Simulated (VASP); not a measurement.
# Mg23ZnO24 (a cell with a defect): single point with PBE

Mg23ZnO24 (a cell with a defect):

```
CELL_PARAMETERS angstrom
-4.96168 2.86463 -4.98288
4.96168 -2.86463 -4.98288
-4.96168 -8.59388 4.98288
ATOMIC_POSITIONS crystal
Zn 0.99726 0.82945 0.83342
Mg 0.50218 0.33461 0.83339
Mg 0.16626 0.49828 0.66740
Mg 0.66523 0.99777 0.66585
Mg 0.33213 0.16530 0.49996
Mg 0.83115 0.66554 0.49993
Mg 0.49835 0.83187 0.33286
Mg 0.99872 0.33224 0.33364
Mg 0.66545 0.49850 0.16668
Mg 0.16480 0.99889 0.16663
Mg 0.83283 0.16518 0.00072
Mg 0.33194 0.66400 0.99923
Mg 0.58253 0.75018 0.83320
Mg 0.08352 0.24700 0.83318
Mg 0.74940 0.41454 0.66592
Mg 0.24936 0.91710 0.66786
Mg 0.91549 0.08192 0.49982
Mg 0.41508 0.58192 0.50006
Mg 0.08221 0.74883 0.33376
Mg 0.58189 0.24838 0.33307
Mg 0.24905 0.41522 0.16681
Mg 0.74856 0.91518 0.16648
Mg 0.41507 0.08253 0.99871
Mg 0.91682 0.58184 0.00075
O 0.79430 0.62681 0.83334
O 0.30269 0.13573 0.83329
O 0.96618 0.29822 0.66691
O 0.46527 0.79907 0.66650
O 0.13223 0.96543 0.50039
O 0.63187 0.46519 0.49985
O 0.29871 0.63191 0.33332
O 0.79863 0.13188 0.33322
O 0.46522 0.29811 0.16629
O 0.96564 0.79867 0.16681
O 0.63224 0.96580 0.99999
O 0.13242 0.46434 0.99966
O 0.38335 0.54989 0.83333
O 0.88136 0.04906 0.83323
O 0.54961 0.21493 0.66606
O 0.04917 0.71458 0.66576
O 0.71515 0.88196 0.49947
O 0.21540 0.38206 0.50030
O 0.88190 0.54886 0.33366
O 0.38169 0.04852 0.33301
O 0.04909 0.21569 0.16712
O 0.54842 0.71509 0.16620
O 0.21684 0.88212 0.00077
O 0.71683 0.38206 0.00062
```

```yaml
Program: VASP 6.6.1
Task: single point
Functional: PBE
Potentials_or_basis: VASP PAW PBE potentials, release 64 (Zn, Mg, O)
Cutoff: 520 eV
k_mesh: 2 × 2 × 2
Occupations: gaussian, width 0.05 eV
Spin: collinear spin
Dipole_correction: no
Further_INCAR_settings: LREAL = Auto; ALGO = Normal; EDIFF = 1e-06; NBANDS = 135
```

| Quantity | Value |
| --- | --- |
| Pressure | 3.1 GPa |
| Largest force | 0.098 eV/Å |
| Band gap on the k mesh | 3.27 eV |
| Net moment | 0.00 μB per cell |
| Valence electrons inside the program's atomic spheres | Zn 10.83; Mg 0.44, 0.43 (each value once); O 5.07, 5.10, 5.09 (each value once) |

Forces on the atoms (eV/Å):
```
Zn   0.019  0.003  0.011
Mg   0.005  0.007  0.000
Mg  -0.001 -0.013  0.005
Mg   0.002 -0.005  0.004
Mg  -0.016 -0.006  0.002
Mg  -0.006 -0.014 -0.003
Mg  -0.005 -0.002  0.000
Mg   0.003  0.000  0.002
Mg   0.002  0.010  0.001
Mg   0.007  0.002  0.001
Mg   0.007  0.002  0.001
Mg   0.007  0.016 -0.010
Mg  -0.003 -0.007  0.009
Mg  -0.006 -0.004 -0.002
Mg  -0.006  0.003 -0.004
Mg  -0.002 -0.004  0.011
Mg  -0.005 -0.006 -0.003
Mg  -0.006 -0.005 -0.004
Mg   0.007  0.007  0.002
Mg   0.009  0.001 -0.001
Mg   0.009  0.007 -0.006
Mg   0.006  0.007  0.006
Mg   0.003  0.000  0.014
Mg  -0.001  0.003 -0.001
O    0.000 -0.001  0.063
O   -0.003  0.000  0.002
O    0.001  0.010  0.004
O    0.011  0.010  0.008
O    0.005  0.008 -0.006
O    0.012  0.006 -0.004
O    0.004 -0.001 -0.002
O   -0.002  0.000 -0.004
O    0.001 -0.007 -0.009
O    0.001 -0.015  0.002
O   -0.003 -0.014  0.005
O   -0.011 -0.006 -0.002
O    0.002 -0.001  0.008
O    0.059 -0.036 -0.030
O    0.004  0.016 -0.001
O    0.005  0.085 -0.026
O    0.004  0.011 -0.007
O    0.007  0.009  0.002
O   -0.004  0.006 -0.008
O   -0.003 -0.001 -0.002
O   -0.007 -0.011 -0.001
O   -0.014 -0.010  0.008
O   -0.080 -0.051 -0.027
O   -0.014 -0.010 -0.007
```

Stress tensor (GPa, compression positive):
```
2.87 0.00 0.01
0.00 2.86 0.00
0.01 0.00 3.44
```

Levels at points of the mesh, in eV from the valence-band top:
Spin up:
```
           k point  band 98  band 99  band 100  band 101  band 102  band 103  band 104  band 105
(0.00, 0.00, 0.00)    -0.34    -0.33     -0.31      0.00      3.27      5.78      5.93      6.78
(0.50, 0.00, 0.00)    -0.45    -0.33     -0.31     -0.13      4.71      4.89      5.69      5.80
(0.00, 0.50, 0.50)    -0.44    -0.32     -0.32     -0.13      4.72      4.89      5.69      5.79
(0.00, 0.50, 0.00)    -0.44    -0.32     -0.32     -0.13      4.72      4.89      5.69      5.79
(0.50, 0.00, 0.50)    -0.45    -0.33     -0.31     -0.13      4.71      4.89      5.69      5.80
(0.50, 0.50, 0.00)    -0.39    -0.33     -0.32     -0.14      5.24      5.44      6.03      6.26
(0.00, 0.00, 0.50)    -0.48    -0.32     -0.18     -0.03      4.09      4.25      6.56      6.75
(0.50, 0.50, 0.50)    -0.41    -0.36     -0.35     -0.15      5.45      5.86      5.93      5.94
```
Spin down:
| k point | band 99 | band 100 | band 101 | band 102 | band 103 | band 104 |
| --- | --- | --- | --- | --- | --- | --- |
| (0.00, 0.00, 0.00) | -0.33 | -0.31 | 0.00 | 3.27 | 5.78 | 5.93 |
| (0.50, 0.00, 0.00) | -0.33 | -0.31 | -0.13 | 4.71 | 4.89 | 5.69 |
| (0.00, 0.50, 0.50) | -0.32 | -0.32 | -0.13 | 4.72 | 4.89 | 5.69 |
| (0.00, 0.50, 0.00) | -0.32 | -0.32 | -0.13 | 4.72 | 4.89 | 5.69 |
| (0.50, 0.00, 0.50) | -0.33 | -0.31 | -0.13 | 4.71 | 4.89 | 5.69 |
| (0.50, 0.50, 0.00) | -0.33 | -0.32 | -0.14 | 5.24 | 5.44 | 6.03 |
| (0.00, 0.00, 0.50) | -0.32 | -0.18 | -0.03 | 4.09 | 4.25 | 6.56 |
| (0.50, 0.50, 0.50) | -0.36 | -0.35 | -0.15 | 5.45 | 5.86 | 5.93 |

It took 7.3 min on 1 × NVIDIA H100 80GB with 1 thread of AMD EPYC 7R13 Processor (Zen 3) (shared host), peak memory 2.1 GiB.

Caveat: the k points lie up to 0.45 Å⁻¹ apart.
